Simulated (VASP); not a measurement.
A run of VASP 6.6.1 is set up as follows.

File INCAR:

```
PREC = Accurate
ENCUT = 500
EDIFF = 1E-6
ISMEAR = 0
SIGMA = 0.01
LREAL = False
LASPH = True
NELM = 120
ALGO = Normal
ISIF = 2
LWAVE = False
LCHARG = False
GGA = PS
NBANDS = 36
GGA_COMPAT = False
```

File KPOINTS:

```
Automatic mesh
0
Gamma
  5 5 2
```

POSCAR

```
HgTe
1.0
    4.5677375356      0.0000000000      0.0000000000
   -2.2838687678      3.9557763792      0.0000000000
    0.0000000000      0.0000000000     10.1955351583
Hg Te
3 3
Direct
    0.6883190000      0.6883190000      0.0000000000
    0.3116810000      0.0000000000      0.6666666667
    0.0000000000      0.3116810000      0.3333333333
    0.5137170000      0.5137170000      0.5000000000
    0.4862830000      0.0000000000      0.1666666667
    0.0000000000      0.4862830000      0.8333333333
```

Potentials or basis: VASP PAW PBE potentials, release 64 (Hg, Te).

Command:

```sh
$ cat potpaw_PBE.64/Hg/POTCAR potpaw_PBE.64/Te/POTCAR > POTCAR
$ mpirun -np 1 vasp_std > vasp.out
```

(1) Estimate the band gap on the k mesh.

(2) Estimate the largest force.

Answers

(1) 0.74 eV (least direct gap 0.93 eV).

(2) 0.473 eV/Å.

Caveat: the PAW data sets were made with another functional, which shifts forces and pressure a little; spin-orbit coupling is left out, which moves the levels of the heavy elements.

Timing: the PBEsol single point behind this (6 atoms in its input) needed 58 s on one MPI rank of Intel Xeon 8481C. The host was shared, so the time is rough.
